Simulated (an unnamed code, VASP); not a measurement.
## Cd7S in VASP and in the unnamed code

File INCAR:

```
PREC = Accurate
ENCUT = 600
EDIFF = 1E-7
ISMEAR = 0
SIGMA = 0.1
LREAL = F
LASPH = T
NELM = 100
ALGO = Normal
ISIF = 3
LWAVE = F
LCHARG = F
GGA = PE
IBRION = 2
NSW = 100
EDIFFG = -0.01
```

Contents of KPOINTS:

```
regular mesh
0
Gamma
  6 6 6
```

Contents of POSCAR:

```
Cd7S
1.0
    5.9598567921      0.0000000000      0.0000000000
   -2.9799283961      5.1613873849      0.0000000000
    0.0000000000      0.0000000000      5.8969031522
Cd S
7 1
Direct
    0.4998420407      0.9996840815      0.0000000000
    0.4998420407      0.5001579593      0.0000000000
    0.0003159185      0.5001579593      0.0000000000
    0.3298790026      0.1649395013      0.5000000000
    0.8350604987      0.1649395013      0.5000000000
    0.8350604987      0.6701209974      0.5000000000
    0.3333333333      0.6666666667      0.5000000000
    0.0000000000      0.0000000000      0.0000000000
```

Input for the unnamed code:

```yaml
crystal:
  lattice:
    - [5.9598567921, 0.0, 0.0]
    - [-2.9799283961, 5.1613873849, 0.0]
    - [0.0, 0.0, 5.8969031522]
  atoms:
    - { symbol: Cd, position: [0.4998420407, 0.9996840815, 0.0] }
    - { symbol: Cd, position: [0.4998420407, 0.5001579593, 0.0] }
    - { symbol: Cd, position: [0.0003159185, 0.5001579593, 0.0] }
    - { symbol: Cd, position: [0.3298790026, 0.1649395013, 0.5] }
    - { symbol: Cd, position: [0.8350604987, 0.1649395013, 0.5] }
    - { symbol: Cd, position: [0.8350604987, 0.6701209974, 0.5] }
    - { symbol: Cd, position: [0.3333333333, 0.6666666667, 0.5] }
    - { symbol: S, position: [0.0, 0.0, 0.0] }
basis:
  ecutwfc: 420
kpoints:
  mp_grid: { grid: [6, 6, 6] }
hamiltonian:
  xc: pbe
scf:
  occupations: { method: gaussian, width: 0.1 }
output:
  forces: true
  stress: true
  eigenvalues: true
relax:
  adjacent_minimum: "off"
  f_tol: 0.01
  max_steps: 80
  cell: { stress_tol: 0.05 }
```

Change from the starting cell: species swapped into the Mg7Sn type (P-6m2, No. 187).

Alike in both runs: task relaxation of cell and atoms; functional PBE; k mesh 6 × 6 × 6; occupations gaussian, width 0.1 eV; no spin polarisation.

```csv
,VASP,unnamed code
version,VASP 6.6.1,unnamed code
potentials or method,"VASP PAW PBE potentials, release 64 (Cd, S)","scalar-relativistic, plane waves, PAW"
plane-wave cutoff (eV),600,420
valence electrons in the cell,90,146
```

|  | VASP | unnamed code | unnamed code less VASP |
| --- | --- | --- | --- |
| gap on the k mesh at the Fermi level, each at its own relaxed structure (eV) | none | none | - |
| relaxed volume (Å³/atom) | 22.90 | 22.88 | -0.024 |
| relaxed length of the cell vector where the two differ most in proportion (Å) | 5.980 | 5.993 | +0.0136 |

A gap of «none» marks a metal or a gap that the smearing closes. VASP's potentials hold 90 valence electrons a cell and the unnamed code's 146, so a difference there can come from the potentials and not from the codes.

Time and hardware:

|  | VASP | unnamed code |
| --- | --- | --- |
| wall time | not given | 6.9 min |
| run on | 1 core | 1 thread |
| processor | Intel Xeon 8259CL | AMD EPYC (Zen 3) |
| launch command | `mpirun -np 1 vasp_std > vasp.out` | `dft run input.yaml --threads 1 --pin off --max-ram 2560MiB --backend cpu --events-out ev --progress --plain --runs-dir out` |

Each run was timed once on a host shared with other jobs, which can slow it. The unnamed code's time covers its whole relaxation, of 5 steps. The unnamed code was a development build. These times show the scale of the cost.
